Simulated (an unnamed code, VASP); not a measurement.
**Nb in VASP and in the unnamed code**

```
Nb
1.0
     4.96809    0.00000    0.00000
    -2.48404    4.30249    0.00000
     0.00000    0.00000    2.73453
Nb
3
Direct
  0.00000 0.00000 0.00000
  0.33333 0.66667 0.50000
  0.66667 0.33333 0.50000
```

Alike in both runs: task single point; functional revPBE; k mesh 9 × 9 × 13; occupations fermi-dirac, width 0.1 eV; no spin polarisation.

```csv
,VASP,unnamed code
version,VASP 6.6.1,unnamed code
potentials or method,"VASP PAW PBE potentials, release 64 (Nb_sv)","plane waves (420 eV) with PAW, scalar-relativistic"
plane-wave cutoff (eV),520,420
valence electrons in the cell,39,39
```

VASP gave:

```
pressure (GPa)                                                : -6.0
traceless stress, the component that is largest in VASP (GPa) : -1.08
```

Which values does the unnamed code return?

Pressure (GPa): -5.7; traceless stress, the component that is largest in VASP (GPa): -1.12.

VASP's potentials were made for PBE, not for revPBE. The functional is the same, so the differences come from potentials, cutoffs and numerics.

Run times:

- unnamed code: 2.6 s of wall time on 2 threads of an Arm Neoverse V1, started by `dft run input.yaml --threads 2 --pin off --max-ram 5120MiB --backend cpu --events-out ev --progress --plain --runs-dir out`.

Each time is that of a single run on a host shared with other jobs, which can slow it. A time includes anything else that the run computed. The unnamed code was a development build.
